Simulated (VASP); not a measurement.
Here is a VASP 6.6.1 calculation.

The input INCAR:

```
SYSTEM = P
ALGO = Normal ; DIPOL = 0.5 0.5 0.648
EDIFF = 1E-6 ; ENCUT = 400
GGA = PS ; GGA_COMPAT = .FALSE.
IDIPOL = 3 ; ISIF = 2
ISMEAR = 0 ; IVDW = 12
LASPH = .TRUE. ; LCHARG = .TRUE.
LDIPOL = .TRUE. ; LELF = .TRUE.
LREAL = .FALSE. ; LVACPOTAV = .TRUE.
LVHAR = .TRUE. ; LWAVE = .FALSE.
NBANDS = 18 ; NELM = 120
NELMDL = -8 ; PREC = Accurate
SIGMA = 0.04
```

File KPOINTS:

```
k-points
0
G
  12 9 1
  0 0 0
```

Contents of POSCAR:

```
P
1.0
    3.1806760217      0.0000000000      0.0000000000
    0.0000000000      4.4336696060      0.0000000000
    0.0000000000      0.0000000000     23.5664989031
P
4
Direct
    0.5000000000      0.5780187935      0.6021932798
    0.0000000000      0.9219812065      0.6021932798
    0.0000000000      0.0816798275      0.6935125437
    0.5000000000      0.4183201725      0.6935125437
```

Potentials or basis: VASP PAW PBE potentials, release 64 (P).

Command:

```sh
$ cat potpaw_PBE.64/P/POTCAR > POTCAR
$ mpirun -np 1 vasp_std > vasp.out
```

Problem. Estimate the ionisation potential of the upper face.

Solution. 4.90 eV.

Problem. Predict the largest force.

Solution. 0.385 eV/Å.

Problem. Estimate the dispersion energy per atom.

Solution. -0.179 eV.

Forces on the atoms (eV/Å):
```
P    0.000  0.294  0.249
P    0.000 -0.294  0.249
P    0.000 -0.140 -0.249
P    0.000  0.140 -0.249
```

Caveat: the PAW data sets were made with another functional, which shifts forces and pressure a little.

Cost: the PBEsol+D3(BJ) single point behind this (4 atoms in its input) took 3.1 min (wall time) on one MPI rank of Intel Xeon 8481C. The host was shared with other jobs.
